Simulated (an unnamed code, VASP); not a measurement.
## One calculation of PbS, two programs

```
CELL_PARAMETERS angstrom
2.94050 -2.90000 0.00000
2.94050 2.90000 0.00000
-1.08005 0.00000 11.70929
ATOMIC_POSITIONS crystal
Pb 0.77560 0.77560 0.63638
Pb 0.22440 0.22440 0.36362
S 0.26840 0.26840 0.59860
S 0.73160 0.73160 0.40140
```

Alike in both runs: task relaxation of the atoms; functional PBE; k mesh 8 × 8 × 3; occupations fermi-dirac, width 0.01 eV; no spin polarisation.

|  | VASP | unnamed code |
| --- | --- | --- |
| version | VASP 6.6.1 | unnamed code |
| potentials or method | VASP PAW PBE potentials, release 64 (Pb_d, S) | plane-wave PAW, scalar-relativistic |
| plane-wave cutoff (eV) | 520 | 420 |
| valence electrons in the cell | 40 | 40 |

```tsv
	VASP	unnamed code	unnamed code less VASP
gap on the k mesh at the Fermi level, each at its own relaxed structure (eV)	1.55	1.54	-0.012
```

The unnamed code's warnings: stress scf threshold loose.

Neither program's run includes spin-orbit coupling.

How long it took:

|  | VASP | unnamed code |
| --- | --- | --- |
| wall time | not given | 53 s |
| run on | 4 cores (one MPI rank each) | 1 thread |
| processor | Intel Xeon 6975P-C (Granite Rapids) | Arm Neoverse V1 |
| launch command | `mpirun -np 4 vasp_std > vasp.out` | `dft run input.yaml --threads 1 --pin off --max-ram 3072MiB --backend cpu --events-out ev --progress --plain --runs-dir out` |

Each run was timed once on a shared host, so it is rough. The unnamed code's time covers its whole relaxation, of 4 steps. The unnamed code was a development build.
